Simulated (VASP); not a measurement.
Ta2N: single point with PBEsol

Ta2N:

```
Ta N
1.0
     3.06762    0.00000    0.00000
    -1.53381    2.65664    0.00000
     0.00000    0.00000    4.95451
Ta N
2 1
Direct
  0.66667 0.33333 0.74637
  0.33333 0.66667 0.25363
  0.00000 0.00000 0.00000
```

- Program: VASP 6.6.1
- Task: single point
- Functional: PBEsol
- Potentials or basis: VASP PAW PBE potentials, release 64 (Ta_pv, N)
- Cutoff: 520 eV
- k mesh: 18 × 18 × 10
- Occupations: gaussian, width 0.15 eV
- Spin: no spin polarisation
- Dipole correction: no
- Further INCAR settings: ALGO = Normal; EDIFF = 1e-06; NBANDS = 20

* Pressure: -5.1 GPa
* Largest force: 0.156 eV/Å
* Band gap on the k mesh: zero (an odd number of electrons rules out a gap without spin polarisation)

Forces in eV/Å, atoms in the order of the input:
```
Ta   0.000  0.000 -0.156
Ta   0.000  0.000  0.156
N    0.000  0.000  0.000
```

Stress tensor (GPa, compression positive):
```
-3.08  0.00  0.00
 0.00 -3.08  0.00
 0.00  0.00 -9.20
```

Levels at points of the mesh, in eV from the Fermi level:
| k point | band 11 | band 12 | band 13 | band 14 | band 15 | band 16 |
| --- | --- | --- | --- | --- | --- | --- |
| (0.00, 0.00, 0.00) | -4.98 | -0.95 | -0.25 | -0.25 | 0.31 | 0.50 |
| (0.50, 0.00, 0.00) | -4.60 | -2.51 | -1.28 | 1.43 | 2.20 | 3.91 |
| (0.00, 0.00, 0.50) | -3.06 | -2.77 | -1.00 | -1.00 | 1.66 | 2.08 |
| (0.50, 0.00, 0.50) | -3.45 | -2.07 | -2.05 | -0.35 | 0.89 | 3.57 |

Run time: 2.3 min on 1 thread of AMD EPYC 9R45 96-Core Processor (Zen 5), with other jobs on the host, peak memory 0.32 GiB.

Caveat: the stress differs along the axes, from -9 to -3 GPa; the PAW data sets were made with another functional, which shifts forces and pressure a little; spin-orbit coupling is left out, which moves the levels of the heavy elements.
